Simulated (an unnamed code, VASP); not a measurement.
## NaSrI3: VASP beside the unnamed code

POSCAR

```
NaSrI3
1.0
    6.5256425328      0.0000000000      0.0000000000
    0.0000000000      6.5256425328      0.0000000000
    0.0000000000      0.0000000000      6.3679466142
Na Sr I
1 1 3
Direct
    0.0000000000      0.0000000000      0.0000000000
    0.5000000000      0.5000000000      0.5000000000
    0.5000000000      0.5000000000      0.0000000000
    0.5000000000      0.0000000000      0.5000000000
    0.0000000000      0.5000000000      0.5000000000
```

Contents of INCAR.step1:

```
SYSTEM = NaSrI3
ALGO = Normal
EDIFF = 1E-4
ENCUT = 520
GGA = PE
ISMEAR = 0
LASPH = .True.
LCHARG = .False.
LREAL = .False.
LWAVE = .True.
NBANDS = 27
NELM = 60
PREC = Accurate
SIGMA = 0.01
```

File INCAR.step2:

```
SYSTEM = NaSrI3
ALGO = Normal
EDIFF = 1E-7
ENCUT = 520
ISIF = 2
ISMEAR = 0
ISTART = 1
LASPH = .True.
LCHARG = .False.
LMIXTAU = .True.
LREAL = .False.
LWAVE = .False.
METAGGA = R2SCAN
NBANDS = 27
NELM = 60
PREC = Accurate
SIGMA = 0.01
```

Contents of KPOINTS:

```
k-points
0
Gamma
  4 4 4
  0 0 0
```

Input for the unnamed code:

```yaml
crystal:
  lattice:
    - [6.5256425328, 0.0, 0.0]
    - [0.0, 6.5256425328, 0.0]
    - [0.0, 0.0, 6.3679466142]
  atoms:
    - { symbol: Na, position: [0.0, 0.0, 0.0] }
    - { symbol: Sr, position: [0.5, 0.5, 0.5] }
    - { symbol: I, position: [0.5, 0.5, 0.0] }
    - { symbol: I, position: [0.5, 0.0, 0.5] }
    - { symbol: I, position: [0.0, 0.5, 0.5] }
kpoints:
  mp_grid: { grid: [4, 4, 4] }
  band_path:
    path: [[0.0, 0.0, 0.0], [0.0, 0.5, 0.0], [0.5, 0.5, 0.0], [0.5, 0.5, 0.5]]
    npoints: 1
hamiltonian:
  xc: r2scan
scf:
  occupations: { method: fixed }
  n_extra_bands: 5
output:
  forces: true
  stress: true
  eigenvalues: true
```

Change from the starting cell: epitaxial_xy strain +2.0%.

Alike in both runs: task single point; functional r2SCAN; k mesh 4 × 4 × 4; no spin polarisation.

|  | VASP | unnamed code |
| --- | --- | --- |
| version | VASP 6.6.1 | unnamed code |
| potentials or method | VASP PAW PBE potentials, release 64 (Na_pv, Sr_sv, I) | plane waves, PAW |
| plane-wave cutoff (eV) | 520 | 500 |
| occupations | gaussian, width 0.01 eV | fixed |
| valence electrons in the cell | 38 | 70 |

```csv
,VASP,unnamed code,unnamed code less VASP
gap on the k mesh at the Fermi level (eV),3.09,3.09,+0.003
pressure (GPa),-0.4,-0.4,-0.03
"traceless stress, the component that is largest in VASP (GPa)",0.44,0.44,+0.001
```

VASP's potentials were made for PBE, not for r2SCAN. VASP's potentials hold 38 valence electrons a cell and the unnamed code's 70, so a difference there can come from the potentials and not from the codes.

Spin-orbit coupling is off throughout.

Time and hardware:

|  | VASP | unnamed code |
| --- | --- | --- |
| wall time | not given | 33 s |
| run on | 1 core | 2 threads |
| processor | AMD EPYC 9R45 (Zen 5) | not recorded |
| launch command | `mpirun -np 1 vasp_std > vasp.out` | `dft run input.yaml --threads 2 --pin off --max-ram 2211MiB --backend cpu --events-out ev --progress --plain --runs-dir out` |

Each run was timed once on a host shared with other jobs, which can slow it. A time includes anything else that the run computed. The unnamed code was a development build. These times show the scale of the cost.
